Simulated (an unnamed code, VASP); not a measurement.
**One calculation of BiTe2, two programs**

Contents of INCAR:

```
PREC = Accurate ; ENCUT = 520
EDIFF = 1E-6 ; ISMEAR = 1
SIGMA = 0.2 ; LREAL = False
LASPH = True ; NELM = 60
ALGO = Normal ; ISIF = 2
LWAVE = False ; LCHARG = False
LDIPOL = True ; IDIPOL = 3
DIPOL = 0.5 0.5 0.500 ; GGA = PS
NBANDS = 36
```

Contents of KPOINTS:

```
Automatic mesh
0
Gamma
  9 9 1
```

Contents of POSCAR:

```
BiTe2
1.0
    4.3808388080      0.0000000000      0.0000000000
   -2.1904194040      3.7939176976      0.0000000000
    0.0000000000      0.0000000000     25.1077656495
Te Bi
4 2
Direct
    0.6666666667      0.3333333333      0.2987123627
    0.3333333333      0.6666666667      0.4476575435
    0.6666666667      0.3333333333      0.5523424565
    0.3333333333      0.6666666667      0.7012876373
    0.0000000000      0.0000000000      0.3790161249
    0.0000000000      0.0000000000      0.6209838751
```

Input for the unnamed code:

```yaml
crystal:
  lattice:
    - [4.380838808, 0.0, 0.0]
    - [-2.190419404, 3.7939176976, 0.0]
    - [0.0, 0.0, 25.1077656495]
  atoms:
    - { symbol: Te, position: [0.6666666667, 0.3333333333, 0.2987123627] }
    - { symbol: Bi, position: [0.0, 0.0, 0.3790161249] }
    - { symbol: Te, position: [0.3333333333, 0.6666666667, 0.4476575435] }
    - { symbol: Te, position: [0.6666666667, 0.3333333333, 0.5523424565] }
    - { symbol: Bi, position: [0.0, 0.0, 0.6209838751] }
    - { symbol: Te, position: [0.3333333333, 0.6666666667, 0.7012876373] }
basis:
  ecutwfc: 420
kpoints:
  mp_grid: { grid: [9, 9, 1] }
hamiltonian:
  xc: pbesol
scf:
  occupations: { method: methfessel_paxton, width: 0.2 }
output:
  forces: true
  stress: true
  eigenvalues: true
efield:
  axis: 3
  dipole_correction: true
  ramp_width: 0.04
```

Alike in both runs: task single point; functional PBEsol; k mesh 9 × 9 × 1; occupations methfessel-paxton of order 1, width 0.2 eV; no spin polarisation.

```csv
,VASP,unnamed code
version,VASP 6.6.1,unnamed code
potentials or method,"VASP PAW PBE potentials, release 64 (Te, Bi_d)","scalar-relativistic, plane waves, PAW"
plane-wave cutoff (eV),520,420
valence electrons in the cell,54,94
```

The unnamed code gave:

```
gap on the k mesh at the Fermi level (eV) : none
rms of the force components (eV/Å)        : 0.488
```

Which values does VASP return?

gap on the k mesh at the Fermi level (eV): none; rms of the force components (eV/Å): 0.491.

VASP's potentials were made for PBE, not for PBEsol. A gap of «none» marks a metal or a gap that the smearing closes. VASP's potentials hold 54 valence electrons a cell and the unnamed code's 94, so a difference there can come from the potentials and not from the codes.

Neither program's run includes spin-orbit coupling.

Cost of the runs:

|  | unnamed code | VASP |
| --- | --- | --- |
| wall time | 46 s | not given |
| run on | 1 thread | 1 core |
| processor | AMD EPYC 7R43 (Zen 3) | Intel Xeon 6975P-C (Granite Rapids) |
| launch command | `dft run input.yaml --threads 1 --pin off --max-ram 2560MiB --backend cpu --events-out ev --progress --plain --runs-dir out` | `mpirun -np 1 vasp_std > vasp.out` |

Each run was timed once on a host shared with other jobs, which can slow it. A time includes anything else that the run computed. The unnamed code was a development build.
